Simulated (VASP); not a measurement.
# Co (P6_3/mmc) in VASP: a series of runs, part 2 of 2

VASP 6.6.1.

### 4 Relaxation of cell and atoms, PBEsol, collinear spin, ferromagnetic start

Input file INCAR:

```
SYSTEM = Co
PREC     = Accurate       ! precision mode
ENCUT    = 600            ! plane-wave cutoff, eV
EDIFF    = 1E-6           ! SCF threshold, eV
ISMEAR   = -1             ! smearing method
SIGMA    = 0.05           ! smearing width, eV
LREAL    = .False.        ! projectors in reciprocal space
LASPH    = .True.         ! aspherical terms in the spheres
NELM     = 150            ! most SCF steps
ALGO     = Normal         ! electronic algorithm
ISIF     = 3              ! what is computed and relaxed
LWAVE    = .False.        ! write WAVECAR
LCHARG   = .False.        ! write CHGCAR
ISPIN    = 2              ! spin polarisation
MAGMOM   = 2 2 2 2        ! initial moments
LORBIT   = 11             ! projections on sites
LMAXMIX  = 4              ! l up to which the mixer works
GGA      = PS             ! functional
IBRION   = 2              ! ionic algorithm
NSW      = 80             ! ionic steps
EDIFFG   = -0.005         ! ionic threshold
```

Input file KPOINTS:

```
Automatic mesh
0
Gamma
  12 12 4
  0 0 0
```

Input file POSCAR:

```
Co
1.0
    2.4705617809      0.0000000000      0.0000000000
   -1.2352808905      2.1395692639      0.0000000000
    0.0000000000      0.0000000000      8.0882338000
Co
4
Direct
    0.6666666667      0.3333333333      0.7500000000
    0.0000000000      0.0000000000      0.5000000000
    0.3333333333      0.6666666667      0.2500000000
    0.0000000000      0.0000000000      0.0000000000
```

Potentials or basis: VASP PAW PBE potentials, release 64 (Co).

Command:

```bash
cat potpaw_PBE.64/Co/POTCAR > POTCAR
mpirun -np 1 vasp_std > vasp.out
```

Run time: 4.9 min. Hardware: 1 thread of Intel Xeon 6975P-C (Granite Rapids), shared host; peak memory 0.25 GiB.

Results (log left out):

| Quantity | Value |
| --- | --- |
| Free energy | -30.9192 eV |
| Relaxed volume | 10.37 Å³/atom |
| Relaxed cell | a = 2.456 Å, b = 2.456 Å, c = 7.940 Å, α = 90.00°, β = 90.00°, γ = 120.00° |
| Space group after relaxing (to 0.1 Å) | P6_3/mmc (No. 194) |
| Energy gained by relaxing | 8.0 meV/atom |
| Ionic steps | 5 |
| Pressure after relaxing | 0.0 GPa |
| Net moment | 6.41 μB per cell |
| Site moments | Co +1.62, +1.60 (each value once) μB |
| Valence electrons inside the program's atomic spheres | Co 8.36, 8.37 (each value once) |

The path:
| step | energy change (eV) | largest force (eV/Å) | pressure (GPa) | volume (Å³) |
| --- | --- | --- | --- | --- |
| 1 | 0.0000 | 0.0000 | -6.61 | 42.75 |
| 2 | 0.0034 | 0.0000 | 8.40 | 40.08 |
| 3 | -0.0308 | 0.0000 | 0.25 | 41.42 |
| 4 | -0.0319 | 0.0000 | 0.01 | 41.46 |
| 5 | -0.0319 | 0.0000 | 0.00 | 41.47 |

Final structure:
```
Co
1.0
     2.45581    0.00000    0.00000
    -1.22791    2.12680    0.00000
     0.00000    0.00000    7.93984
Co
4
Direct
  0.66667 0.33333 0.75000
  0.00000 0.00000 0.50000
  0.33333 0.66667 0.25000
  0.00000 0.00000 0.00000
```

Levels at points of the mesh, in eV from the Fermi level:
Spin up:
| k point | band 17 | band 18 | band 19 | band 20 | band 21 | band 22 | band 23 | band 24 | band 25 | band 26 |
| --- | --- | --- | --- | --- | --- | --- | --- | --- | --- | --- |
| (0.00, 0.00, 0.00) | -1.81 | -1.46 | -1.46 | -1.11 | -1.11 | -0.69 | -0.69 | -0.23 | 6.70 | 15.45 |
| (0.50, 0.00, 0.00) | -0.57 | -0.48 | -0.44 | -0.42 | 0.21 | 1.35 | 2.58 | 3.21 | 7.28 | 7.30 |
| (0.00, 0.00, 0.50) | -1.62 | -1.62 | -1.62 | -1.62 | -0.88 | -0.88 | -0.88 | -0.88 | 9.77 | 9.77 |
| (0.50, 0.00, 0.50) | -0.62 | -0.62 | -0.48 | -0.48 | 1.30 | 1.30 | 2.89 | 2.89 | 7.63 | 7.63 |
Spin down:
```
           k point  band 11  band 12  band 13  band 14  band 15  band 16  band 17  band 18
(0.00, 0.00, 0.00)    -1.13    -0.90    -0.90    -0.85    -0.85    -0.18     0.00     0.00
(0.50, 0.00, 0.00)    -0.81    -0.15    -0.12     0.53     1.21     1.24     1.28     1.28
(0.00, 0.00, 0.50)    -1.13    -1.13    -1.02    -1.02    -1.02    -1.02     0.21     0.21
(0.50, 0.00, 0.50)    -0.89    -0.89    -0.24    -0.24     0.84     0.84     1.23     1.23
```

Caveat: the PAW data sets were made with another functional, which shifts forces and pressure a little.

### 5 Single point, PBE, collinear spin, ferromagnetic start

This run uses another cell than the first one, of 10.46 Å³/atom.

Input file INCAR:

```
PREC = Accurate ; ENCUT = 690
EDIFF = 1E-6 ; ISMEAR = -1
SIGMA = 0.05 ; LREAL = False
LASPH = True ; NELM = 200
ALGO = Normal ; ISIF = 2
LWAVE = False ; LCHARG = False
ISPIN = 2 ; MAGMOM = 2 2 2 2
LORBIT = 11 ; LMAXMIX = 4
GGA = PE ; NBANDS = 46
GGA_COMPAT = False
```

Input file KPOINTS:

```
Automatic mesh
0
Gamma
  12 12 4
```

Input file POSCAR:

```
Co
1.0
    2.4625067502      0.0000000000      0.0000000000
   -1.2312533751      2.1325934026      0.0000000000
    0.0000000000      0.0000000000      7.9639838911
Co
4
Direct
    0.6666666667      0.3333333333      0.7500000000
    0.0000000000      0.0000000000      0.5000000000
    0.3333333333      0.6666666667      0.2500000000
    0.0000000000      0.0000000000      0.0000000000
```

Potentials or basis: VASP PAW PBE potentials, release 64 (Co_sv).

Command:

```bash
cat potpaw_PBE.64/Co_sv/POTCAR > POTCAR
mpirun -np 1 vasp_std > vasp.out
```

OUTCAR:

```text
PREC = Accurate
   ENCUT = 690
   EDIFF = 1E-6
   ISMEAR = -1
   LREAL = False
   LASPH = True
   NELM = 200
   ISIF = 2
   ISPIN = 2
   LORBIT = 11
   GGA = PE

 ion  position               nearest neighbor table
   1  0.667  0.333  0.750-   2 2.45   4 2.45   2 2.45   4 2.45   2 2.45   4 2.45
   2  0.000  0.000  0.500-   1 2.45   3 2.45   3 2.45   1 2.45   1 2.45   3 2.45
   3  0.333  0.667  0.250-   2 2.45   4 2.45   2 2.45   4 2.45   2 2.45   4 2.45
   4  0.000  0.000  0.000-   1 2.45   3 2.45   3 2.45   1 2.45   1 2.45   3 2.45

  LATTYP: Found a hexagonal cell.
 ALAT       =     2.4625067502
 C/A-ratio  =     3.2340962681

  Lattice vectors:

 A1 = (   2.4625067502,   0.0000000000,   0.0000000000)
 A2 = (  -1.2312533751,   2.1325934026,   0.0000000000)
 A3 = (   0.0000000000,   0.0000000000,   7.9639838911)

Analysis of symmetry for initial positions (statically):
=====================================================================
 Subroutine PRICEL returns:
 Original cell was already a primitive cell.

 Routine SETGRP: Setting up the symmetry group for a
 hexagonal supercell.

 Subroutine GETGRP returns: Found 24 space group operations
 (whereof 12 operations were pure point group operations)
 out of a pool of 24 trial point group operations.

The static configuration has the point symmetry D_3d.
 The point group associated with its full space group is D_6h.

Analysis of symmetry for dynamics (positions and initial velocities):
=====================================================================
 Subroutine PRICEL returns:
 Original cell was already a primitive cell.

 Routine SETGRP: Setting up the symmetry group for a
 hexagonal supercell.

 Subroutine GETGRP returns: Found 24 space group operations
 (whereof 12 operations were pure point group operations)
 out of a pool of 24 trial point group operations.

The dynamic configuration has the point symmetry D_3d.
 The point group associated with its full space group is D_6h.

Analysis of structural, dynamic, and magnetic symmetry:
=====================================================================
 Subroutine PRICEL returns:
 Original cell was already a primitive cell.

 Routine SETGRP: Setting up the symmetry group for a
 hexagonal supercell.

 Subroutine GETGRP returns: Found 24 space group operations
 (whereof 12 operations were pure point group operations)
 out of a pool of 24 trial point group operations.

The overall configuration has the point symmetry D_3d.
 The point group associated with its full space group is D_6h.

 Subroutine INISYM returns: Found 24 space group operations
 (whereof 12 operations are pure point group operations),
 and found     1 'primitive' translations

----------------------------------------------------------------------------------------

                                     Primitive cell

  volume of cell :      41.8231

  direct lattice vectors                    reciprocal lattice vectors
     2.462506750  0.000000000  0.000000000     0.406090257  0.234456319  0.000000000
    -1.231253375  2.132593403  0.000000000     0.000000000  0.468912639  0.000000000
     0.000000000  0.000000000  7.963983891     0.000000000  0.000000000  0.125565297

  length of vectors
     2.462506750  2.462506750  7.963983891     0.468912639  0.468912639  0.125565297

[... 77 lines left out ...]
   ICHARG =      2    charge: 1-file 2-atom 10-const
   ISPIN  =      2    spin polarized calculation?
   LNONCOLLINEAR =      F non collinear calculations
   LSORBIT =      F    spin-orbit coupling
   LASPH  =      T    aspherical Exc in radial PAW
   ENCUT  =  690.0 eV  50.71 Ry    7.12 a.u.   5.27  5.27 17.06*2*pi/ulx,y,z
   NELM   =    200;   NELMIN=  2; NELMDL= -5     # of ELM steps
   EDIFF  = 0.1E-05   stopping-criterion for ELM
   LREAL  =      F    real-space projection
   EDIFFG = 0.1E-04   stopping-criterion for IOM
   NSW    =      0    number of steps for IOM
   IBRION =     -1    ionic relax: 0-MD 1-quasi-New 2-CG
   NFREE  =      0    steps in history (QN), initial steepest desc. (CG)
   ISIF   =      2    stress and relaxation
   ISYM   =      2    0-nonsym 1-usesym 2-fastsym
   POTIM  = 0.5000    time-step for ionic-motion
   TEBEG  =    0.0;   TEEND  =   0.0 temperature during run
   PSTRESS=    0.0 pullay stress
   NELECT =      68.0000    total number of electrons
   NUPDOWN=      -1.0000    fix difference up-down
   EMIN   =  10.00;   EMAX   =-10.00  energy-range for DOS
   EFERMI =   0.00;   METHOD = LEGACY
   ISMEAR =    -1;   SIGMA  =   0.05  broadening in eV -4-tet -1-fermi 0-gaus
   EFERMI_NEDOS =   21; number of points for ismear=-14 and -15
   IALGO  =     38    algorithm
   IMIX   =      4    mixing-type and parameters
     AMIX     =   0.40;   BMIX     =  1.00
     AMIX_MAG =   1.60;   BMIX_MAG =  1.00
  volume/ion in A,a.u.               =      10.46        70.56
  Fermi-wavevector in a.u.,A,eV,Ry     =   1.925037  3.637793 50.420050  3.705769
  Thomas-Fermi vector in A             =   2.958513
   LORBIT       =     11    0 simple, 1 ext, 2 COOP (PROOUT), +10 PAW based schemes
   GGA     = PE    functional components
   LHFCALC =     F    Hartree Fock is set to
   AEXX    =    0.0000 exact exchange contribution
   IVDW    =     0    specifies the selected vdW correction
   LEPSILON=     F    determine dielectric tensor
   LRPA    =     F    only Hartree local field effects (RPA)
 spin polarized calculation
  energy-cutoff  :      690.00
  volume of cell :       41.82
 maximum number of plane-waves:      1740
 NGX is ok and might be reduce to    24

 number of electron      68.0000107 magnetization       6.5184808

 Free energy of the ion-electron system (eV)
  ---------------------------------------------------
  ext. energy  EPLUGINS =         0.00000000
  ---------------------------------------------------
  free energy    TOTEN  =       -28.43096308 eV

  energy without entropy =      -28.39847949  energy(sigma->0) =      -28.41472129

 E-fermi :  12.6750     XC(G=0): -14.1395

 val. band max:       12.6580711048   @ k =   0.1667   0.0833   0.0000
 cond. band min:      12.6754342828   @ k =   0.0833   0.0833   0.2500
 fundamental gap:      0.0173631780
 Fermi energy:        12.6749553027

 spin component 1

 k-point     1 :       0.0000    0.0000    0.0000
  band No.  band energies     occupation
      1     -83.5202      1.00000
      2     -83.5005      1.00000
      3     -83.4644      1.00000
      4     -83.4445      1.00000
      5     -46.9371      1.00000
      6     -46.7866      1.00000
[... 1165 lines left out ...]
     45      27.8001      0.00000
     46      28.4706      0.00000

 [... further k-points ...]

 spin component 2

 k-point     1 :       0.0000    0.0000    0.0000
  band No.  band energies     occupation
      1     -81.4415      1.00000
      2     -81.4097      1.00000
      3     -81.4016      1.00000
      4     -81.3696      1.00000
      5     -44.9305      1.00000
      6     -44.7417      1.00000
[... 1165 lines left out ...]
     45      28.1849      0.00000
     46      28.9013      0.00000

 [... further k-points ...]
[... 5 lines left out ...]
  --------------------------------------------------------------------------------------
  -------------------------------------------------------------------------------------
  Total        2.2070324      2.2070324      2.2064893      0.0000000     -0.0000000      0.0000000
  in kB       84.5480158     84.5480158     84.5272112      0.0000000     -0.0000000      0.0000000
  external PRESSURE =      84.5410809 kB  Pullay stress =       0.0000000 kB

 VOLUME and BASIS-vectors are now :
 -----------------------------------------------------------------------------
  energy-cutoff  :      690.00
  volume of cell :       41.82
      direct lattice vectors                 reciprocal lattice vectors
     2.462506750  0.000000000  0.000000000     0.406090257  0.234456319  0.000000000
    -1.231253375  2.132593403  0.000000000     0.000000000  0.468912639  0.000000000
     0.000000000  0.000000000  7.963983891     0.000000000  0.000000000  0.125565297

 POSITION                                       TOTAL-FORCE (eV/Angst)
 -----------------------------------------------------------------------------------
      1.23125      0.71086      5.97299         0.000000     -0.000000     -0.000000
      0.00000      0.00000      3.98199         0.000000      0.000000      0.000000
     -0.00000      1.42173      1.99100        -0.000000      0.000000      0.000000
      0.00000      0.00000      0.00000         0.000000      0.000000      0.000000
 -----------------------------------------------------------------------------------
    total drift:                               -0.000000      0.000000      0.000000

  FREE ENERGIE OF THE ION-ELECTRON SYSTEM (eV)
  ---------------------------------------------------
  free  energy   TOTEN  =       -28.4309630798 eV

  energy  without entropy=      -28.3984794938  energy(sigma->0) =      -28.41472129

 total charge

# of ion       s       p       d       tot
------------------------------------------
    1        2.255   6.131   6.696  15.082
    2        2.255   6.130   6.703  15.088
    3        2.255   6.131   6.696  15.082
    4        2.255   6.130   6.703  15.088
--------------------------------------------------
tot          9.019  24.523  26.797  60.339

 magnetization (x)

# of ion       s       p       d       tot
------------------------------------------
    1       -0.004  -0.013   1.718   1.701
    2       -0.004  -0.012   1.695   1.679
    3       -0.004  -0.013   1.718   1.701
    4       -0.004  -0.012   1.695   1.679
--------------------------------------------------
tot         -0.015  -0.052   6.826   6.760
```

stdout:

```text
POSCAR found type information on POSCAR Co
 POSCAR found :  1 types and       4 ions
 scaLAPACK will be used
 LDA part: xc-table for (Slater+PW92), standard interpolation
 POSCAR, INCAR and KPOINTS ok, starting setup
 FFT: planning ... GRIDC
 FFT: planning ... GRID_SOFT
 FFT: planning ... GRID
 WAVECAR not read
 entering main loop
```

Run time: 6.5 min. Hardware: 1 thread of Intel Xeon Platinum 8259CL at 2.50GHz (Skylake/Cascade Lake), shared host; peak memory 0.36 GiB.

Results:

```yaml
Free_energy: -28.4310 eV
Pressure: 8.5 GPa
Net_moment: 6.52 μB per cell
Site_moments: Co +1.70, +1.68 (each value once) μB
Valence_electrons_inside_the_program's_atomic_spheres: Co 15.08, 15.09 (each value once)
```

Caveat: the cell stands under pressure.

### 6 Summary

```tsv
task	level	potentials or basis	cell	cutoff (eV)	gap on the mesh (eV)	pressure (GPa)	moment (μB)
single point	revPBE	VASP PAW PBE potentials, release 64 (Co_sv)	a = 2.471, b = 2.471, c = 8.088 Å, angles 90.0, 90.0, 120.0°, 4 atoms	690	none	7.6	6.65
single point	BLYP+D3(BJ)	VASP PAW PBE potentials, release 64 (Co_sv)	a = 2.476, b = 2.476, c = 8.003 Å, angles 90.0, 90.0, 120.0°, 4 atoms	690	none	-0.9	6.41
relaxation of cell and atoms	PBEsol	VASP PAW PBE potentials, release 64 (Co)	relaxed from a = 2.471, b = 2.471, c = 8.088 Å, angles 90.0, 90.0, 120.0°, 4 atoms	600	none	0.0	6.41
single point	PBE	VASP PAW PBE potentials, release 64 (Co_sv)	a = 2.463, b = 2.463, c = 7.964 Å, angles 90.0, 90.0, 120.0°, 4 atoms	690	none	8.5	6.52
```

Alike in all rows: spin collinear, ferromagnetic start; k mesh 12 × 12 × 4; smearing fermi-dirac 0.05 eV.

Caveats: the PAW data sets were made with another functional, which shifts forces and pressure a little (at least some runs); the cell stands under pressure (at least some runs).

Total energies depend on the potentials used, so only differences within one code and one set of settings carry meaning.
